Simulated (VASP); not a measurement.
The system is Sn.

```
CELL_PARAMETERS angstrom
4.65626 0.00000 0.00000
-2.32813 4.03244 0.00000
0.00000 0.00000 7.68282
ATOMIC_POSITIONS crystal
Sn 0.33333 0.66667 0.43750
Sn 0.66667 0.33333 0.93750
Sn 0.66667 0.33333 0.56250
Sn 0.33333 0.66667 0.06250
```

This isn't the form of Sn at room conditions, which is tetragonal (white tin).

```yaml
Program: VASP 6.6.1
Task: relaxation of cell and atoms
Functional: r2SCAN
Potentials_or_basis: VASP PAW PBE potentials, release 64 (Sn_d)
Cutoff: 550 eV
k_mesh: 9 × 9 × 6
Occupations: gaussian, width 0.01 eV
Spin: no spin polarisation
```

At the start: pressure -0.8 GPa; volume 36.06 Å³/atom.

Where does the relaxation end?

Over 7 steps the energy falls by 2.0 meV/atom and the volume is 35.34 Å³/atom (-2.0 %); space group P6_3/mmc (No. 194, to 0.1 Å) before and after.

The path:
| step | energy change (eV) | largest force (eV/Å) | pressure (GPa) | volume (Å³) |
| --- | --- | --- | --- | --- |
| 1 | 0.0000 | 0.0528 | -0.82 | 144.25 |
| 2 | -0.0070 | 0.0150 | 0.29 | 140.45 |
| 3 | -0.0080 | 0.0041 | -0.01 | 141.41 |
| 4 | -0.0080 | 0.0051 | -0.02 | 141.47 |
| 5 | -0.0080 | 0.0106 | -0.01 | 141.42 |
| 6 | -0.0080 | 0.0127 | -0.01 | 141.41 |
| 7 | -0.0081 | 0.0031 | 0.00 | 141.35 |

Final structure:
```xyz
4
Lattice="4.6273 0.0000 0.0000 -2.3137 4.0074 0.0000 0.0000 0.0000 7.6227" Properties=species:S:1:pos:R:3 pbc="T T T"
Sn    0.0000    2.6716    3.3321
Sn    2.3137    1.3358    7.1434
Sn    2.3137    1.3358    4.2906
Sn    0.0000    2.6716    0.4793
```

Caveat: the PAW data sets were made with another functional, which shifts forces and pressure a little.

Timing: a run of the r2SCAN cell relaxation behind this (4 atoms in its input) took 13 min of wall time on 4 MPI ranks of Intel Xeon 6975P-C (Granite Rapids). The command was `mpirun -np 4 vasp_std > vasp.out`. The host was shared with other jobs, which can slow a run.
